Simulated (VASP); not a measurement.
# TiO2 (P2_1/c) in VASP: relaxation of the atoms with PBE

Aim: the relaxation of the atoms of TiO2 with PBE.

Everything below comes from runs of VASP 6.6.1. Logs are shortened: lines on timing, memory, paths and dates and some standing lists are left out, and cuts for length are marked.

### 1 The cell of the first run

It takes space group P2_1/c (No. 14, monoclinic). The conventional cell has a = 4.589 Å, b = 4.849 Å, c = 4.736 Å, α = 90.00°, β = 98.60°, γ = 90.00°. Within 2.4 Å of Ti (site symmetry 1) lie 7 O at 1.82 to 2.27 Å. O (site symmetry 1) has 3 Ti at 1.92 to 2.27 Å and 9 O at 2.41 to 2.69 Å within 2.7 Å. Within 2.9 Å of O (site symmetry 1) lie 4 Ti at 1.82 to 2.11 Å and 9 O at 2.32 to 2.86 Å.

### 2 Relaxation of the atoms, PBE

File INCAR:

```
SYSTEM = TiO2
PREC     = Accurate       ! precision mode
ENCUT    = 520            ! plane-wave cutoff, eV
EDIFF    = 1E-7           ! SCF threshold, eV
ISMEAR   = -1             ! smearing method
SIGMA    = 0.02           ! smearing width, eV
LREAL    = .FALSE.        ! projectors in reciprocal space
LASPH    = .TRUE.         ! aspherical terms in the spheres
NELM     = 120            ! most SCF steps
ALGO     = Normal         ! electronic algorithm
ISIF     = 2              ! what is computed and relaxed
LWAVE    = .FALSE.        ! write WAVECAR
LCHARG   = .FALSE.        ! write CHGCAR
GGA      = PE             ! functional
IBRION   = 2              ! ionic algorithm
NSW      = 80             ! ionic steps
EDIFFG   = -0.02          ! ionic threshold
GGA_COMPAT= .FALSE.      
NELMIN   = 4            
KPAR     = 4
```

File KPOINTS:

```
Automatic mesh
0
G
  5 5 5
  0 0 0
```

File POSCAR:

```
TiO2
1.0
    4.5890000000      0.0000000000      0.0000000000
    0.0000000000      4.8490000000      0.0000000000
   -0.7081993865      0.0000000000      4.6827502206
Ti O
4 8
Direct
    0.3090000000      0.0450000000      0.2180000000
    0.6910000000      0.5450000000      0.2820000000
    0.6910000000      0.9550000000      0.7820000000
    0.3090000000      0.4550000000      0.7180000000
    0.0560000000      0.3470000000      0.2820000000
    0.9440000000      0.8470000000      0.2180000000
    0.9440000000      0.6530000000      0.7180000000
    0.0560000000      0.1530000000      0.7820000000
    0.4250000000      0.7270000000      0.4630000000
    0.5750000000      0.2270000000      0.0370000000
    0.5750000000      0.2730000000      0.5370000000
    0.4250000000      0.7730000000      0.9630000000
```

Potentials or basis: VASP PAW PBE potentials, release 64 (Ti_sv, O).

Launch:

```console
> cat potpaw_PBE.64/Ti_sv/POTCAR potpaw_PBE.64/O/POTCAR > POTCAR
> mpirun -np 4 vasp_std > vasp.out
```

OUTCAR:

```text
SYSTEM = TiO2
   PREC = Accurate
   ENCUT = 520
   EDIFF = 1E-7
   ISMEAR = -1
   LREAL = .FALSE.
   LASPH = .TRUE.
   NELM = 120
   ISIF = 2
   GGA = PE
   IBRION = 2
   NSW = 80
   EDIFFG = -0.02
   NELMIN = 4

 ion  position               nearest neighbor table
   1  0.309  0.045  0.218-  10 1.82  12 1.92   5 1.92   6 1.93   9 1.96  11 2.11   8 2.27
   2  0.691  0.545  0.282-   9 1.82  11 1.92   6 1.92   5 1.93  10 1.96  12 2.11   7 2.27
   3  0.691  0.955  0.782-  12 1.82  10 1.92   7 1.92   8 1.93  11 1.96   9 2.11   6 2.27
   4  0.309  0.455  0.718-  11 1.82   9 1.92   8 1.92   7 1.93  12 1.96  10 2.11   5 2.27
   5  0.056  0.347  0.282-   1 1.92   2 1.93   4 2.27
   6  0.944  0.847  0.218-   2 1.92   1 1.93   3 2.27
   7  0.944  0.653  0.718-   3 1.92   4 1.93   2 2.27
   8  0.056  0.153  0.782-   4 1.92   3 1.93   1 2.27
   9  0.425  0.727  0.463-   2 1.82   4 1.92   1 1.96   3 2.11
  10  0.575  0.227  0.037-   1 1.82   3 1.92   2 1.96   4 2.11
  11  0.575  0.273  0.537-   4 1.82   2 1.92   3 1.96   1 2.11
  12  0.425  0.773  0.963-   3 1.82   1 1.92   4 1.96   2 2.11

  LATTYP: Found a simple monoclinic cell.
 ALAT       =     4.5890000000
 B/A-ratio  =     1.0566572238
 C/A-ratio  =     1.0320331227
 COS(beta)  =    -0.1495353434

  Lattice vectors:

 A1 = (   4.5890000000,   0.0000000000,   0.0000000000)
 A2 = (   0.0000000000,   4.8490000000,   0.0000000000)
 A3 = (  -0.7081993865,   0.0000000000,   4.6827502206)

Analysis of symmetry for initial positions (statically):
=====================================================================
 Subroutine PRICEL returns:
 Original cell was already a primitive cell.

 Routine SETGRP: Setting up the symmetry group for a
 simple monoclinic supercell.

 Subroutine GETGRP returns: Found  4 space group operations
 (whereof  2 operations were pure point group operations)
 out of a pool of  4 trial point group operations.

The static configuration has the point symmetry S_2 .
 The point group associated with its full space group is C_2h.

Analysis of symmetry for dynamics (positions and initial velocities):
=====================================================================
 Subroutine PRICEL returns:
 Original cell was already a primitive cell.

 Routine SETGRP: Setting up the symmetry group for a
 simple monoclinic supercell.

 Subroutine GETGRP returns: Found  4 space group operations
 (whereof  2 operations were pure point group operations)
 out of a pool of  4 trial point group operations.

The dynamic configuration has the point symmetry S_2 .
 The point group associated with its full space group is C_2h.

 Subroutine INISYM returns: Found  4 space group operations
 (whereof  2 operations are pure point group operations),
 and found     1 'primitive' translations

----------------------------------------------------------------------------------------

                                     Primitive cell

  volume of cell :     104.2008

  direct lattice vectors                    reciprocal lattice vectors
     4.589000000  0.000000000  0.000000000     0.217912399  0.000000000  0.032956152
     0.000000000  4.849000000  0.000000000     0.000000000  0.206228088  0.000000000
    -0.708199387  0.000000000  4.682750221     0.000000000  0.000000000  0.213549720

  length of vectors
     4.589000000  4.849000000  4.736000000     0.220390385  0.206228088  0.213549720

  position of ions in fractional coordinates (direct lattice)
     0.309000000  0.045000000  0.218000000
     0.691000000  0.545000000  0.282000000
     0.691000000  0.955000000  0.782000000
     0.309000000  0.455000000  0.718000000
     0.056000000  0.347000000  0.282000000
     0.944000000  0.847000000  0.218000000
     0.944000000  0.653000000  0.718000000
     0.056000000  0.153000000  0.782000000
     0.425000000  0.727000000  0.463000000
     0.575000000  0.227000000  0.037000000
     0.575000000  0.273000000  0.537000000
     0.425000000  0.773000000  0.963000000

  ion indices of the primitive-cell ions
   primitive index   ion index
                 1           1
                 2           2
                 3           3
                 4           4
                 5           5
                 6           6
                 7           7
                 8           8
                 9           9
                10          10
                11          11
                12          12

----------------------------------------------------------------------------------------

 KPOINTS: Automatic mesh

Automatic generation of k-mesh.
 Grid dimensions read from file:
 generate k-points for:    5    5    5

 Generating k-lattice:

  Cartesian coordinates                     Fractional coordinates (reciprocal lattice)
     0.043582480  0.000000000  0.006591230     0.200000000  0.000000000  0.000000000
     0.000000000  0.041245618  0.000000000     0.000000000  0.200000000  0.000000000
     0.000000000  0.000000000  0.042709944     0.000000000  0.000000000  0.200000000

  Length of vectors
     0.044078077  0.041245618  0.042709944

  Shift w.r.t. Gamma in fractional coordinates (k-lattice)
     0.000000000  0.000000000  0.000000000

 Subroutine IBZKPT returns following result:
 ===========================================

 Found     39 irreducible k-points:

 Following reciprocal coordinates:
            Coordinates               Weight
  0.000000  0.000000  0.000000      1.000000
  0.200000  0.000000  0.000000      2.000000
  0.400000  0.000000  0.000000      2.000000
  0.000000  0.200000  0.000000      2.000000
  0.200000  0.200000  0.000000      4.000000
  0.400000  0.200000  0.000000      4.000000
[... 16 lines left out ...]
 -0.400000  0.400000  0.200000      4.000000
 -0.200000  0.400000  0.200000      4.000000
 [... further k-points ...]
   k-points           NKPTS =     39   k-points in BZ     NKDIM =     39   number of bands    NBANDS=     57
   number of dos      NEDOS =    301   number of ions     NIONS =     12
   total plane-waves  NPLWV =  46656
   dimension x,y,z NGX =    36 NGY =   36 NGZ =   36
   dimension x,y,z NGXF=    72 NGYF=   72 NGZF=   72
   ions per type =               4   8
   NGX,Y,Z   is equivalent  to a cutoff of  13.04, 12.34, 12.64 a.u.
   NGXF,Y,Z  is equivalent  to a cutoff of  26.08, 24.68, 25.27 a.u.
 SYSTEM =  TiO2
   PREC   = accura    normal or accurate (medium, high low for compatibility)
   ISTART =      0    job   : 0-new  1-cont  2-samecut
   ICHARG =      2    charge: 1-file 2-atom 10-const
   ISPIN  =      1    spin polarized calculation?
   LNONCOLLINEAR =      F non collinear calculations
   LSORBIT =      F    spin-orbit coupling
   LASPH  =      T    aspherical Exc in radial PAW
   ENCUT  =  520.0 eV  38.22 Ry    6.18 a.u.   8.53  9.02  8.81*2*pi/ulx,y,z
   NELM   =    120;   NELMIN=  4; NELMDL= -5     # of ELM steps
   EDIFF  = 0.1E-06   stopping-criterion for ELM
   LREAL  =      F    real-space projection
   EDIFFG = -.2E-01   stopping-criterion for IOM
   NSW    =     80    number of steps for IOM
   IBRION =      2    ionic relax: 0-MD 1-quasi-New 2-CG
   NFREE  =      1    steps in history (QN), initial steepest desc. (CG)
   ISIF   =      2    stress and relaxation
   ISYM   =      2    0-nonsym 1-usesym 2-fastsym
   POTIM  = 0.5000    time-step for ionic-motion
   TEBEG  =    0.0;   TEEND  =   0.0 temperature during run
   PSTRESS=    0.0 pullay stress
   NELECT =      96.0000    total number of electrons
   NUPDOWN=      -1.0000    fix difference up-down
   EMIN   =  10.00;   EMAX   =-10.00  energy-range for DOS
   EFERMI =   0.00;   METHOD = LEGACY
   ISMEAR =    -1;   SIGMA  =   0.02  broadening in eV -4-tet -1-fermi 0-gaus
   EFERMI_NEDOS =   21; number of points for ismear=-14 and -15
   IALGO  =     38    algorithm
   IMIX   =      4    mixing-type and parameters
     AMIX     =   0.40;   BMIX     =  1.00
     AMIX_MAG =   1.60;   BMIX_MAG =  1.00
  volume/ion in A,a.u.               =       8.68        58.60
  Fermi-wavevector in a.u.,A,eV,Ry     =   1.592972  3.010281 34.525600  2.537560
  Thomas-Fermi vector in A             =   2.691274
   LORBIT       =      0    0 simple, 1 ext, 2 COOP (PROOUT), +10 PAW based schemes
   GGA     = PE    functional components
   LHFCALC =     F    Hartree Fock is set to
   AEXX    =    0.0000 exact exchange contribution
   IVDW    =     0    specifies the selected vdW correction
   LEPSILON=     F    determine dielectric tensor
   LRPA    =     F    only Hartree local field effects (RPA)
 conjugate gradient relaxation of ions
 non-spin polarized calculation
  energy-cutoff  :      520.00
  volume of cell :      104.20
 maximum number of plane-waves:      2833
 NGX is ok and might be reduce to    36

--------------------------------------- Ionic step        1  -------------------------------------------

 number of electron      95.9999980 magnetization

 Free energy of the ion-electron system (eV)
  ---------------------------------------------------
  ext. energy  EPLUGINS =         0.00000000
  ---------------------------------------------------
  free energy    TOTEN  =      -102.08360865 eV

  energy without entropy =     -102.08360865  energy(sigma->0) =     -102.08360865

------------------------ aborting loop because EDIFF is reached ----------------------------------------

  FORCE on cell =-STRESS in cart. coord.  units (eV):
  Direction    XX          YY          ZZ          XY          YZ          ZX
  --------------------------------------------------------------------------------------
  -------------------------------------------------------------------------------------
  Total       18.2647732     23.4377879     25.9151238      0.0000000      0.0000000     -6.3253956
  in kB      280.8365507    360.3760886    398.4672534      0.0000000      0.0000000    -97.2583822
  external PRESSURE =     346.5599642 kB  Pullay stress =       0.0000000 kB
[... 119 lines left out ...]
  FREE ENERGIE OF THE ION-ELECTRON SYSTEM (eV)
  ---------------------------------------------------
  free  energy   TOTEN  =      -104.7228445558 eV

  energy  without entropy=     -104.7228445558  energy(sigma->0) =     -104.72284456

[... ionic steps 4 to 15 ...]

--------------------------------------- Ionic step       16  -------------------------------------------

 number of electron      95.9999972 magnetization

------------------------ aborting loop because EDIFF is reached ----------------------------------------

  FORCE on cell =-STRESS in cart. coord.  units (eV):
  Direction    XX          YY          ZZ          XY          YZ          ZX
  --------------------------------------------------------------------------------------
  -------------------------------------------------------------------------------------
  Total       18.6861042     18.9479891     18.5678476      0.0000000      0.0000000      0.5813025
  in kB      287.3148769    291.3415820    285.4965797      0.0000000      0.0000000      8.9380251
  external PRESSURE =     288.0510129 kB  Pullay stress =       0.0000000 kB
[... 77 lines left out ...]
  energy  without entropy=     -105.7165334635  energy(sigma->0) =     -105.71653346

--------------------------------------- Ionic step       18  -------------------------------------------

 number of electron      95.9999972 magnetization

 Free energy of the ion-electron system (eV)
  ---------------------------------------------------
  ext. energy  EPLUGINS =         0.00000000
  ---------------------------------------------------
  free energy    TOTEN  =      -105.71687926 eV

  energy without entropy =     -105.71687926  energy(sigma->0) =     -105.71687926

 E-fermi :   7.3158     XC(G=0): -12.5646

 val. band max:        6.9371965086   @ k =   0.0000   0.0000   0.0000
 cond. band min:       9.3460521178   @ k =   0.4000   0.0000   0.0000
 fundamental gap:      2.4088556092
 Fermi energy:         7.3158283337

 k-point     1 :       0.0000    0.0000    0.0000
  band No.  band energies     occupation
      1     -49.4933      2.00000
      2     -49.4394      2.00000
      3     -49.4303      2.00000
      4     -49.4274      2.00000
      5     -26.0469      2.00000
      6     -25.9903      2.00000
[... 1429 lines left out ...]
     56      10.9258      0.00000
     57      11.2184      0.00000

 [... further k-points ...]

------------------------ aborting loop because EDIFF is reached ----------------------------------------

  FORCE on cell =-STRESS in cart. coord.  units (eV):
  Direction    XX          YY          ZZ          XY          YZ          ZX
  --------------------------------------------------------------------------------------
  -------------------------------------------------------------------------------------
  Total       18.7011900     18.9473132     18.4955982      0.0000000      0.0000000      0.5658042
  in kB      287.5468336    291.3311889    284.3856832      0.0000000      0.0000000      8.6997247
  external PRESSURE =     287.7545685 kB  Pullay stress =       0.0000000 kB
[... 27 lines left out ...]
  FREE ENERGIE OF THE ION-ELECTRON SYSTEM (eV)
  ---------------------------------------------------
  free  energy   TOTEN  =      -105.7168792639 eV

  energy  without entropy=     -105.7168792638  energy(sigma->0) =     -105.71687926

 reached required accuracy - stopping structural energy minimisation
```

It took 22 min on 4 MPI ranks of AMD EPYC 7R43 (Zen 3), shared host; peak memory 0.29 GiB.

What came out:

```yaml
Free_energy: -105.7169 eV
Energy_gained_by_relaxing: 302.8 meV/atom
Ionic_steps: 18
Pressure_after_relaxing: 28.8 GPa
Largest_force_after_relaxing: 0.017 eV/Å
Band_gap_on_the_k_mesh: 2.41 eV (least direct gap 2.55 eV)
```

Forces on the atoms (eV/Å):
```
Ti   0.008  0.000  0.007
Ti  -0.008  0.000 -0.007
Ti  -0.008  0.000 -0.007
Ti   0.008  0.000  0.007
O    0.003 -0.008 -0.014
O   -0.003 -0.008  0.014
O   -0.003  0.008  0.014
O    0.003  0.008 -0.014
O    0.005  0.002 -0.013
O   -0.005  0.002  0.013
O   -0.005 -0.002  0.013
O    0.005 -0.002 -0.013
```

Step by step:
```csv
step,energy change (eV),largest force (eV/Å),pressure (GPa)
1,0.0000,6.0040,34.66
2,-0.4304,8.0990,45.11
3,-2.6392,1.6317,32.62
4,-3.3863,0.8654,31.08
5,-3.4879,0.9984,31.23
6,-3.5739,0.6450,31.79
7,-3.5946,0.2630,31.38
8,-3.6126,0.1641,30.54
9,-3.6128,0.1706,30.46
10,-3.6228,0.1212,29.96
11,-3.6251,0.1172,29.59
12,-3.6283,0.1039,29.17
13,-3.6284,0.0816,29.22
14,-3.6308,0.0602,29.15
15,-3.6318,0.0847,29.05
16,-3.6329,0.0406,28.81
17,-3.6329,0.0381,28.82
18,-3.6333,0.0165,28.78
```

Final structure:
```
CELL_PARAMETERS angstrom
4.58900 0.00000 0.00000
0.00000 4.84900 0.00000
-0.70820 0.00000 4.68275
ATOMIC_POSITIONS crystal
Ti 0.27911 0.04643 0.21074
Ti 0.72089 0.54643 0.28926
Ti 0.72089 0.95357 0.78926
Ti 0.27911 0.45357 0.71074
O 0.08618 0.37395 0.30245
O 0.91382 0.87395 0.19755
O 0.91382 0.62605 0.69755
O 0.08618 0.12605 0.80245
O 0.43319 0.76417 0.49025
O 0.56681 0.26417 0.00975
O 0.56681 0.23583 0.50975
O 0.43319 0.73583 0.99025
```

A k mesh can miss the band edges.
